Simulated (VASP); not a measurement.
Nb2PdSe4, 7 atoms in the cell. It takes space group I-42m (No. 121, tetragonal). Conventional cell: a = 5.473 Å, b = 5.473 Å, c = 11.827 Å, α = 90.00°, β = 90.00°, γ = 90.00°. Within 3.3 Å of Nb (site symmetry -4) lie 4 Se at 2.49 Å. Within 3.3 Å of Pd (site symmetry -42m) lie 4 Se at 2.53 Å. Se (site symmetry m) has 2 Nb at 2.49 Å and 1 Pd at 2.53 Å within 3.3 Å. The cell was generated, and may not be a known phase.

| Property | Result |
| --- | --- |
| Program | VASP 6.6.1 |
| Task | single point |
| Functional | PBE |
| Potentials or basis | VASP PAW PBE potentials, release 64 (Nb_sv, Pd, Se) |
| Cutoff | 500 eV |
| k mesh | 3 × 3 × 3 |
| Occupations | gaussian, width 0.15 eV |
| Spin | no spin polarisation |
| Dipole correction | no |
| Further INCAR settings | ALGO = Normal; EDIFF = 1e-06; NBANDS = 39 |

Potentials or basis: VASP PAW PBE potentials, release 64 (Nb_sv, Pd, Se).

Run with:

```console
$ cat potpaw_PBE.64/Nb_sv/POTCAR potpaw_PBE.64/Pd/POTCAR potpaw_PBE.64/Se/POTCAR > POTCAR
$ mpirun -np 1 vasp_std > vasp.out
```

Hardware: 1 thread of Intel Xeon 8481C, with other jobs on the host.

Task: How long does it take, and how much memory?

Result: Wall time 100 s on 1 thread of Intel Xeon 8481C, on a shared host, peak memory 0.38 GiB. Counts: scf iterations 15, k points 6.
